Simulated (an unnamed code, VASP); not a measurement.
## Two plane-wave programs on Sc2Al

Contents of POSCAR:

```
Sc2Al
1.0
    4.8926114005      0.0000000000      0.0000000000
   -2.4463057002      4.2371257637      0.0000000000
    0.0000000000      0.0000000000      6.1614205700
Sc Al
4 2
Direct
    0.0000000000      0.0000000000      0.0000000000
    0.0000000000      0.0000000000      0.5000000000
    0.3333333333      0.6666666667      0.7500000000
    0.6666666667      0.3333333333      0.2500000000
    0.3333333333      0.6666666667      0.2500000000
    0.6666666667      0.3333333333      0.7500000000
```

File INCAR.step1:

```
PREC = Accurate ; ENCUT = 520
ISMEAR = 1 ; SIGMA = 0.05
LREAL = F ; LASPH = T
NELM = 60 ; NBANDS = 34
GGA = PE ; ALGO = Normal
EDIFF = 1E-4 ; LWAVE = T
LCHARG = F
```

The input INCAR.step2:

```
PREC = Accurate ; ENCUT = 520
EDIFF = 1E-6 ; ISMEAR = 1
SIGMA = 0.05 ; LREAL = F
LASPH = T ; NELM = 60
ALGO = Normal ; ISIF = 2
LWAVE = F ; LCHARG = T
METAGGA = R2SCAN ; LMIXTAU = T
LELF = T ; LVHAR = T
NBANDS = 34 ; ISTART = 1
```

KPOINTS

```
regular mesh
0
Gamma
  12 12 6
```

Input for the unnamed code:

```yaml
crystal:
  lattice:
    - [4.8926114005, 0.0, 0.0]
    - [-2.4463057002, 4.2371257637, 0.0]
    - [0.0, 0.0, 6.16142057]
  atoms:
    - { symbol: Sc, position: [0.0, 0.0, 0.0] }
    - { symbol: Sc, position: [0.0, 0.0, 0.5] }
    - { symbol: Sc, position: [0.3333333333, 0.6666666667, 0.75] }
    - { symbol: Sc, position: [0.6666666667, 0.3333333333, 0.25] }
    - { symbol: Al, position: [0.3333333333, 0.6666666667, 0.25] }
    - { symbol: Al, position: [0.6666666667, 0.3333333333, 0.75] }
basis:
  ecutwfc: 500
kpoints:
  mp_grid: { grid: [12, 12, 6] }
hamiltonian:
  xc: r2scan
scf:
  occupations: { method: cold, width: 0.05 }
output:
  forces: true
  stress: true
  eigenvalues: true
```

Alike in both runs: task single point; functional r2SCAN; k mesh 12 × 12 × 6; no spin polarisation.

```csv
,VASP,unnamed code
version,VASP 6.6.1,unnamed code
potentials or method,"VASP PAW PBE potentials, release 64 (Sc_sv, Al)","scalar-relativistic, plane waves, PAW"
plane-wave cutoff (eV),520,500
occupations,"methfessel-paxton of order 1, width 0.05 eV","cold, width 0.05 eV"
valence electrons in the cell,50,50
```

```tsv
	VASP	unnamed code	unnamed code less VASP
gap on the k mesh at the Fermi level (eV)	none	none	-
pressure (GPa)	0.1	-0.1	-0.19
```

VASP's potentials were made for PBE, not for r2SCAN. A gap of «none» marks a metal or a gap that the smearing closes.

Time and hardware:

|  | unnamed code | VASP |
| --- | --- | --- |
| wall time | 50 s | not given |
| run on | 1 thread | 1 core |
| processor | Intel Xeon Platinum 8259CL (Skylake/Cascade Lake) | virtual AMD Turin |
| launch command | `dft run input.yaml --threads 1 --pin off --max-ram 2560MiB --backend cpu --events-out ev --progress --plain --runs-dir out` | `mpirun -np 1 vasp_std > vasp.out` |

Each time is that of a single run on a shared host, so it is rough. A time includes anything else that the run computed. The unnamed code was a development build.
